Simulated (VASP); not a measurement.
A run of VASP 6.6.1:

The input INCAR:

```
SYSTEM = Si
PREC     = Accurate       ! precision mode
ENCUT    = 520            ! plane-wave cutoff, eV
EDIFF    = 1E-7           ! SCF threshold, eV
ISMEAR   = 0              ! smearing method
SIGMA    = 0.02           ! smearing width, eV
LREAL    = .FALSE.        ! projectors in reciprocal space
LASPH    = .TRUE.         ! aspherical terms in the spheres
NELM     = 60             ! most SCF steps
ALGO     = Normal         ! electronic algorithm
ISIF     = 2              ! what is computed and relaxed
LWAVE    = .FALSE.        ! write WAVECAR
LCHARG   = .TRUE.         ! write CHGCAR
GGA      = PE             ! functional
LELF     = .TRUE.         ! ELF
LVHAR    = .TRUE.       
NBANDS   = 26             ! bands
```

The input KPOINTS:

```
regular mesh
0
G
  6 6 10
  0 0 0
```

Contents of POSCAR:

```
Si
1.0
    3.2405709123     -6.7053006754      0.0000000000
    3.2405709123      6.7053006754      0.0000000000
    0.0000000000      0.0000000000      3.8593116521
Si
8
Direct
    0.1485739405      0.4839235793      0.0000000000
    0.8514260595      0.5160764207      0.0000000000
    0.5160764207      0.8514260595      0.0000000000
    0.4839235793      0.1485739405      0.0000000000
    0.9045053915      0.7266935922      0.5000000000
    0.0954946085      0.2733064078      0.5000000000
    0.2733064078      0.0954946085      0.5000000000
    0.7266935922      0.9045053915      0.5000000000
```

Potentials or basis: VASP PAW PBE potentials, release 64 (Si).

The run is started by

```console
$ cat potpaw_PBE.64/Si/POTCAR > POTCAR
$ mpirun -np 1 vasp_std > vasp.out
```

Hardware: 1 thread of Intel Xeon 8259CL (shared host).

Estimate the wall time of this run.

It took 12 min on 1 thread of Intel Xeon 8259CL, with other jobs on the host, peak memory 0.42 GiB. Counts: scf iterations 15, k points 78.
